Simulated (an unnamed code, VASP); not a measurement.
TiB: VASP beside the unnamed code

INCAR

```
PREC = Accurate
ENCUT = 500
EDIFF = 1E-6
ISMEAR = -1
SIGMA = 0.1
LREAL = False
LASPH = True
NELM = 120
ALGO = Normal
ISIF = 2
LWAVE = False
LCHARG = False
GGA = PE
NBANDS = 14
GGA_COMPAT = False
```

Contents of KPOINTS:

```
Automatic mesh
0
Gamma
  7 7 7
```

File POSCAR:

```
TiB
1.0
    2.7341680000      0.0000000000      0.0000000000
    0.0000000000      2.7341680000      0.0000000000
    0.0000000000      0.0000000000      2.7341680000
Ti B
1 1
Direct
    0.5000000000      0.5000000000      0.5000000000
    0.0000000000      0.0000000000      0.0000000000
```

Input for the unnamed code:

```yaml
crystal:
  lattice:
    - [2.734168, 0.0, 0.0]
    - [0.0, 2.734168, 0.0]
    - [0.0, 0.0, 2.734168]
  atoms:
    - { symbol: Ti, position: [0.5, 0.5, 0.5] }
    - { symbol: B, position: [0.0, 0.0, 0.0] }
  symmetry: { tolerance: 0.0003 }
kpoints:
  mp_grid: { grid: [7, 7, 7], shift: [0, 0, 0] }
magnetization:
  spin_polarized: false
scf:
  occupations: { method: fermi_dirac }
hamiltonian:
  pseudopotentials: { kind: paw }
  xc: pbe
basis:
  ecutwfc: 420
output:
  forces: true
  stress: true
  eigenvalues: true
```

Alike in both runs: task single point; functional PBE; k mesh 7 × 7 × 7; no spin polarisation.

|  | VASP | unnamed code |
| --- | --- | --- |
| version | VASP 6.6.1 | unnamed code |
| potentials or method | VASP PAW PBE potentials, release 64 (Ti_sv, B), cutoff 500 eV | PAW plane waves |
| occupations | fermi-dirac, width 0.1 eV | fermi-dirac |
| valence electrons in the cell | 15 | 15 |

|  | VASP | unnamed code | unnamed code less VASP |
| --- | --- | --- | --- |
| gap on the k mesh at the Fermi level (eV) | none | none | - |
| pressure (GPa) | 12.1 | 12.2 | +0.07 |

A gap of «none» marks a metal or a gap that the smearing closes.
